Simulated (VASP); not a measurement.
BP: single point with r2SCAN

Crystal: BP.

```
B P
1.0
    -0.08741    2.29432    2.29432
     2.29432   -0.08741    2.29432
     2.29432    2.29432   -0.08741
B P
1 1
Direct
  0.99886 0.99886 0.99886
  0.25114 0.25114 0.25114
```

This cell differs from its parent crystal: epitaxial 111 strain +5.0%.

```json
{
  "Program": "VASP 6.6.1",
  "Task": "single point",
  "Functional": "r2SCAN",
  "Potentials or basis": "VASP PAW PBE potentials, release 64 (B, P)",
  "Cutoff": "520 eV",
  "k mesh": "10 × 10 × 10",
  "Occupations": "gaussian, width 0.01 eV",
  "Spin": "no spin polarisation"
}
```

- Pressure: -12.8 GPa
- Largest force: 0.004 eV/Å
- Band gap on the k mesh: 1.27 eV (least direct gap 3.05 eV)

Forces on the atoms (eV/Å):
```
B    0.002  0.002  0.002
P   -0.002 -0.002 -0.002
```

Stress tensor (GPa, compression positive):
```
-12.83   6.21   6.21
  6.21 -12.83   6.21
  6.21   6.21 -12.83
```

Levels at points of the mesh, in eV from the valence-band top:
```csv
k point,band 2,band 3,band 4,band 5,band 6,band 7
"(0.00, 0.00, 0.00)",-0.26,-0.26,0.00,3.05,3.05,3.73
"(0.50, 0.00, 0.00)",-9.04,-1.81,-1.75,3.62,4.61,5.28
"(0.50, 0.50, 0.00)",-8.82,-4.46,-3.87,1.27,2.10,11.71
"(0.50, 0.50, 0.50)",-9.02,-2.28,-2.28,2.66,4.52,4.52
```

Run time: 26 s on 1 thread of Intel(R) Xeon(R) 6975P-C (Granite Rapids), on a shared host, peak memory 0.15 GiB.

Caveat: the cell differs from its parent crystal (epitaxial 111 strain +5.0%); the cell stands under tension; the PAW data sets were made with another functional, which shifts forces and pressure a little. A k mesh can miss the band edges.
